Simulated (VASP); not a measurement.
# Ca3SnGe2 (P1) in VASP: single point with PBE

Aim: the single point of Ca3SnGe2 with PBE.

Everything below comes from runs of VASP 6.6.1. Logs are shortened: lines on timing, memory, paths and dates and some standing lists are left out, and cuts for length are marked.

### 1 The cell of the first run

The typed cell holds 12 atoms: a = 7.641 Å, b = 7.662 Å, c = 5.591 Å, α = 90.05°, β = 91.74°, γ = 102.20°.

### 2 Single point, PBE

Input file INCAR:

```
SYSTEM = Ca3SnGe2
PREC     = Accurate       ! precision mode
ENCUT    = 520            ! plane-wave cutoff, eV
EDIFF    = 1E-7           ! SCF threshold, eV
ISMEAR   = -1             ! smearing method
SIGMA    = 0.1            ! smearing width, eV
LREAL    = .False.        ! projectors in reciprocal space
LASPH    = .True.         ! aspherical terms in the spheres
NELM     = 100            ! most SCF steps
ALGO     = Normal         ! electronic algorithm
ISIF     = 2              ! what is computed and relaxed
LWAVE    = .False.        ! write WAVECAR
LCHARG   = .True.         ! write CHGCAR
GGA      = PE             ! functional
LELF     = .True.         ! ELF
LVHAR    = .True.       
NBANDS   = 84             ! bands
```

Input file KPOINTS:

```
Automatic mesh
0
Gamma
  3 3 3
  0.5 0.5 0
```

Input file POSCAR:

```
Ca3SnGe2
1.0
    4.7955790000      5.9473990000      0.1161190000
    4.8136090000     -5.9614580000      0.0023190000
   -0.0697320000     -0.0522410000     -5.5898510000
Sn Ca Ge
2 6 4
Direct
    0.6957040000      0.3017280000      0.7429690000
    0.3066570000      0.6924290000      0.2459000000
    0.1106660000      0.8903220000      0.7530130000
    0.8904090000      0.1066750000      0.2444160000
    0.5850960000      0.8133800000      0.7391980000
    0.4072820000      0.1856380000      0.2445460000
    0.8105410000      0.5941120000      0.2631290000
    0.1889720000      0.4061360000      0.7518710000
    0.1518190000      0.1443030000      0.0072660000
    0.8526150000      0.8520140000      0.5097980000
    0.8515860000      0.8466280000      0.0033480000
    0.1555880000      0.1451640000      0.4996610000
```

Potentials or basis: VASP PAW PBE potentials, release 64 (Sn_d, Ca_sv, Ge_d).

The run is started by

```sh
$ cat potpaw_PBE.64/Sn_d/POTCAR potpaw_PBE.64/Ca_sv/POTCAR potpaw_PBE.64/Ge_d/POTCAR > POTCAR
$ mpirun -np 1 vasp_std > vasp.out
```

OUTCAR:

```text
SYSTEM = Ca3SnGe2
   PREC = Accurate
   ENCUT = 520
   EDIFF = 1E-7
   ISMEAR = -1
   LREAL = .False.
   LASPH = .True.
   NELM = 100
   ISIF = 2
   GGA = PE

 ion  position               nearest neighbor table
   1  0.696  0.302  0.743-
   2  0.307  0.692  0.246-   5 3.43
   3  0.111  0.890  0.753-  10 2.33   9 2.37  12 2.38  11 2.42
   4  0.890  0.107  0.244-  11 2.37   9 2.40  12 2.41  10 2.43
   5  0.585  0.813  0.739-  10 2.41  11 2.45   2 3.43
   6  0.407  0.186  0.245-   9 2.29  12 2.40
   7  0.811  0.594  0.263-  10 2.37  11 2.39
   8  0.189  0.406  0.752-  12 2.41   9 2.44
   9  0.152  0.144  0.007-   6 2.29   3 2.37   4 2.40   8 2.44  12 2.75  12 2.84  11 2.87
  10  0.853  0.852  0.510-   3 2.33   7 2.37   5 2.41   4 2.43  11 2.76  11 2.83  12 2.87
  11  0.852  0.847  0.003-   4 2.37   7 2.39   3 2.42   5 2.45  10 2.76  10 2.83   9 2.87
  12  0.156  0.145  0.500-   3 2.38   6 2.40   4 2.41   8 2.41   9 2.75   9 2.84  10 2.87

  LATTYP: Found a triclinic cell.
 ALAT       =     9.3299656870
 B/A-ratio  =     0.5992015625
 C/A-ratio  =     0.8212498859
 COS(alpha) =     0.0008682643
 COS(beta)  =     0.1735673952
 COS(gamma) =     0.5743893527

  Lattice vectors:

 A1 = (   4.7258470000,   5.8951580000,  -5.4737320000)
 A2 = (  -0.0697320000,  -0.0522410000,  -5.5898510000)
 A3 = (  -4.8136090000,   5.9614580000,  -0.0023190000)

Analysis of symmetry for initial positions (statically):
=====================================================================
 Subroutine PRICEL returns:
 Original cell was already a primitive cell.

 Routine SETGRP: Setting up the symmetry group for a
 triclinic supercell.

 Subroutine GETGRP returns: Found  1 space group operations
 (whereof  1 operations were pure point group operations)
 out of a pool of  2 trial point group operations.

The static configuration has the point symmetry C_1 .

Analysis of symmetry for dynamics (positions and initial velocities):
=====================================================================
 Subroutine PRICEL returns:
 Original cell was already a primitive cell.

 Routine SETGRP: Setting up the symmetry group for a
 triclinic supercell.

 Subroutine GETGRP returns: Found  1 space group operations
 (whereof  1 operations were pure point group operations)
 out of a pool of  2 trial point group operations.

The dynamic configuration has the point symmetry C_1 .

 Subroutine INISYM returns: Found  1 space group operations
 (whereof  1 operations are pure point group operations),
 and found     1 'primitive' translations

----------------------------------------------------------------------------------------

                                     Primitive cell

  volume of cell :     319.7572

  direct lattice vectors                    reciprocal lattice vectors
     4.795579000  5.947399000  0.116119000     0.104215899  0.084148836 -0.002086496
     4.813609000 -5.961458000  0.002319000     0.103950776 -0.083808827 -0.000513509
    -0.069732000 -0.052241000 -5.589851000     0.002208021  0.001713270 -0.178939201

  length of vectors
     7.640851813  7.662233256  5.590530017     0.133963927  0.133528824  0.178961025

  position of ions in fractional coordinates (direct lattice)
     0.695704000  0.301728000  0.742969000
     0.306657000  0.692429000  0.245900000
     0.110666000  0.890322000  0.753013000
     0.890409000  0.106675000  0.244416000
     0.585096000  0.813380000  0.739198000
     0.407282000  0.185638000  0.244546000
     0.810541000  0.594112000  0.263129000
     0.188972000  0.406136000  0.751871000
     0.151819000  0.144303000  0.007266000
     0.852615000  0.852014000  0.509798000
     0.851586000  0.846628000  0.003348000
     0.155588000  0.145164000  0.499661000

  ion indices of the primitive-cell ions
   primitive index   ion index
                 1           1
                 2           2
                 3           3
                 4           4
                 5           5
                 6           6
                 7           7
                 8           8
                 9           9
                10          10
                11          11
                12          12

----------------------------------------------------------------------------------------

 KPOINTS: Automatic mesh

Automatic generation of k-mesh.
 Grid dimensions read from file:
 generate k-points for:    3    3    3

 Generating k-lattice:

  Cartesian coordinates                     Fractional coordinates (reciprocal lattice)
     0.034738633  0.028049612 -0.000695499     0.333333333  0.000000000  0.000000000
     0.034650259 -0.027936276 -0.000171170    -0.000000000  0.333333333  0.000000000
     0.000736007  0.000571090 -0.059646400     0.000000000 -0.000000000  0.333333333

  Length of vectors
     0.044654642  0.044509608  0.059653675

  Shift w.r.t. Gamma in fractional coordinates (k-lattice)
     0.500000000  0.500000000  0.000000000

 Subroutine IBZKPT returns following result:
 ===========================================

 Found     14 irreducible k-points:

 Following reciprocal coordinates:
            Coordinates               Weight
  0.166667  0.166667 -0.000000      2.000000
  0.500000  0.166667  0.000000      2.000000
 -0.166667  0.166667 -0.000000      2.000000
  0.166667  0.500000  0.000000      2.000000
  0.500000  0.500000 -0.000000      1.000000
  0.166667  0.166667  0.333333      2.000000
  0.500000  0.166667  0.333333      2.000000
 -0.166667  0.166667  0.333333      2.000000
  0.166667  0.500000  0.333333      2.000000
  0.500000  0.500000  0.333333      2.000000
 -0.166667  0.500000  0.333333      2.000000
  0.166667 -0.166667  0.333333      2.000000
  0.500000 -0.166667  0.333333      2.000000
 -0.166667 -0.166667  0.333333      2.000000
   k-points           NKPTS =     14   k-points in BZ     NKDIM =     14   number of bands    NBANDS=     84
   number of dos      NEDOS =    301   number of ions     NIONS =     12
   total plane-waves  NPLWV = 151200
   dimension x,y,z NGX =    60 NGY =   60 NGZ =   42
   dimension x,y,z NGXF=   120 NGYF=  120 NGZF=   84
   ions per type =               2   6   4
   NGX,Y,Z   is equivalent  to a cutoff of  13.05, 13.02, 12.49 a.u.
   NGXF,Y,Z  is equivalent  to a cutoff of  26.11, 26.04, 24.98 a.u.
 SYSTEM =  Ca3SnGe2
   PREC   = accura    normal or accurate (medium, high low for compatibility)
   ISTART =      0    job   : 0-new  1-cont  2-samecut
   ICHARG =      2    charge: 1-file 2-atom 10-const
   ISPIN  =      1    spin polarized calculation?
   LNONCOLLINEAR =      F non collinear calculations
   LSORBIT =      F    spin-orbit coupling
   LASPH  =      T    aspherical Exc in radial PAW
   ENCUT  =  520.0 eV  38.22 Ry    6.18 a.u.  14.21 14.25 10.39*2*pi/ulx,y,z
   NELM   =    100;   NELMIN=  2; NELMDL= -5     # of ELM steps
   EDIFF  = 0.1E-06   stopping-criterion for ELM
   LREAL  =      F    real-space projection
   EDIFFG = 0.1E-05   stopping-criterion for IOM
   NSW    =      0    number of steps for IOM
   IBRION =     -1    ionic relax: 0-MD 1-quasi-New 2-CG
   NFREE  =      0    steps in history (QN), initial steepest desc. (CG)
   ISIF   =      2    stress and relaxation
   ISYM   =      2    0-nonsym 1-usesym 2-fastsym
   POTIM  = 0.5000    time-step for ionic-motion
   TEBEG  =    0.0;   TEEND  =   0.0 temperature during run
   PSTRESS=    0.0 pullay stress
   NELECT =     144.0000    total number of electrons
   NUPDOWN=      -1.0000    fix difference up-down
   EMIN   =  10.00;   EMAX   =-10.00  energy-range for DOS
   EFERMI =   0.00;   METHOD = LEGACY
   ISMEAR =    -1;   SIGMA  =   0.10  broadening in eV -4-tet -1-fermi 0-gaus
   EFERMI_NEDOS =   21; number of points for ismear=-14 and -15
   IALGO  =     38    algorithm
   IMIX   =      4    mixing-type and parameters
     AMIX     =   0.40;   BMIX     =  1.00
     AMIX_MAG =   1.60;   BMIX_MAG =  1.00
  volume/ion in A,a.u.               =      26.65       179.82
  Fermi-wavevector in a.u.,A,eV,Ry     =   1.254842  2.371307 21.424105  1.574627
  Thomas-Fermi vector in A             =   2.388627
   LORBIT       =      0    0 simple, 1 ext, 2 COOP (PROOUT), +10 PAW based schemes
   GGA     = PE    functional components
   LHFCALC =     F    Hartree Fock is set to
   AEXX    =    0.0000 exact exchange contribution
   IVDW    =     0    specifies the selected vdW correction
   LEPSILON=     F    determine dielectric tensor
   LRPA    =     F    only Hartree local field effects (RPA)
 non-spin polarized calculation
  energy-cutoff  :      520.00
  volume of cell :      319.76
 maximum number of plane-waves:      8626
 NGX is ok and might be reduce to    60

 number of electron     144.0000011 magnetization

 Free energy of the ion-electron system (eV)
  ---------------------------------------------------
  ext. energy  EPLUGINS =         0.00000000
  ---------------------------------------------------
  free energy    TOTEN  =       -27.28570495 eV

  energy without entropy =      -27.04641067  energy(sigma->0) =      -27.16605781

 E-fermi :   4.1418     XC(G=0):  -9.2787

 val. band max:        4.1200611143   @ k =   0.1667   0.1667   0.3333
 cond. band min:       4.1422605777   @ k =  -0.1667  -0.1667   0.3333
 fundamental gap:      0.0221994634
 Fermi energy:         4.1418443688

 k-point     1 :       0.1667    0.1667   -0.0000
  band No.  band energies     occupation
      1     -36.6124      2.00000
      2     -36.6041      2.00000
      3     -36.5625      2.00000
      4     -36.5205      2.00000
      5     -35.8270      2.00000
      6     -35.7659      2.00000
[... 1207 lines left out ...]
     83       6.9033      0.00000
     84       7.0455      0.00000

------------------------ aborting loop because EDIFF is reached ----------------------------------------

  FORCE on cell =-STRESS in cart. coord.  units (eV):
  Direction    XX          YY          ZZ          XY          YZ          ZX
  --------------------------------------------------------------------------------------
  -------------------------------------------------------------------------------------
  Total       43.2699965     34.2238807     40.3373035      0.9997846     -0.5199002     -3.1499804
  in kB      216.8089087    171.4823857    202.1143393      5.0095269     -2.6050149    -15.7833110
  external PRESSURE =     196.8018779 kB  Pullay stress =       0.0000000 kB

 VOLUME and BASIS-vectors are now :
 -----------------------------------------------------------------------------
  energy-cutoff  :      520.00
  volume of cell :      319.76
      direct lattice vectors                 reciprocal lattice vectors
     4.795579000  5.947399000  0.116119000     0.104215899  0.084148836 -0.002086496
     4.813609000 -5.961458000  0.002319000     0.103950776 -0.083808827 -0.000513509
    -0.069732000 -0.052241000 -5.589851000     0.002208021  0.001713270 -0.178939201

 POSITION                                       TOTAL-FORCE (eV/Angst)
 -----------------------------------------------------------------------------------
      4.73690      2.30008     -4.07160         0.004905     -0.069966     -0.074196
      4.78653     -2.31692     -1.33733        -0.020159      0.028792      0.001140
      4.76386     -4.68878     -4.19432         0.046975      7.505275     -0.581560
      4.76647      4.64691     -1.26261         0.116735     -7.158875     -0.393302
      6.66962     -1.40775     -4.06218        -3.833342     -3.619248     -0.171960
      2.82969      1.30282     -1.31925         5.356074      4.757464     -0.787167
      6.72849      1.26509     -1.37535        -4.693990      4.167404      0.237102
      2.80878     -1.33655     -4.17996         3.967431     -3.761595     -0.138216
      1.42217      0.04229     -0.02265        -1.420642     -1.163627      0.717554
      8.15450     -0.03504     -2.74871         0.699389     -1.036841      0.282745
      8.15895      0.01741      0.08213         0.430735      0.312117      0.844386
      1.41005      0.03385     -2.77463        -0.654111      0.039100      0.063474
 -----------------------------------------------------------------------------------
    total drift:                                0.001922      0.001212      0.000877

  FREE ENERGIE OF THE ION-ELECTRON SYSTEM (eV)
  ---------------------------------------------------
  free  energy   TOTEN  =       -27.2857049532 eV

  energy  without entropy=      -27.0464106659  energy(sigma->0) =      -27.16605781
```

Run time: 5.1 min. Hardware: 1 thread of Intel Xeon 6975P-C (Granite Rapids), shared host; peak memory 0.57 GiB.

Results:

```yaml
Free_energy: -27.2857 eV
Pressure: 19.7 GPa
Largest_force: 7.528 eV/Å
Band_gap_on_the_k_mesh: zero (bands 72 and 73 overlap by 0.33 eV)
```

Forces on the atoms (eV/Å):
```
Sn   0.005 -0.070 -0.074
Sn  -0.020  0.029  0.001
Ca   0.047  7.505 -0.582
Ca   0.117 -7.159 -0.393
Ca  -3.833 -3.619 -0.172
Ca   5.356  4.757 -0.787
Ca  -4.694  4.167  0.237
Ca   3.967 -3.762 -0.138
Ge  -1.421 -1.164  0.718
Ge   0.699 -1.037  0.283
Ge   0.431  0.312  0.844
Ge  -0.654  0.039  0.063
```

Stress tensor (GPa, compression positive):
```
21.68  0.50 -1.58
 0.50 17.15 -0.26
-1.58 -0.26 20.21
```

Caveat: the k points lie up to 0.37 Å⁻¹ apart; spin-orbit coupling is left out, which moves the levels of the heavy elements; forces of over 1 eV/Å act on the atoms, so gaps and moduli don't describe the material at rest.

The gap in the log of VASP goes by the Fermi energy; the results here count the filled bands.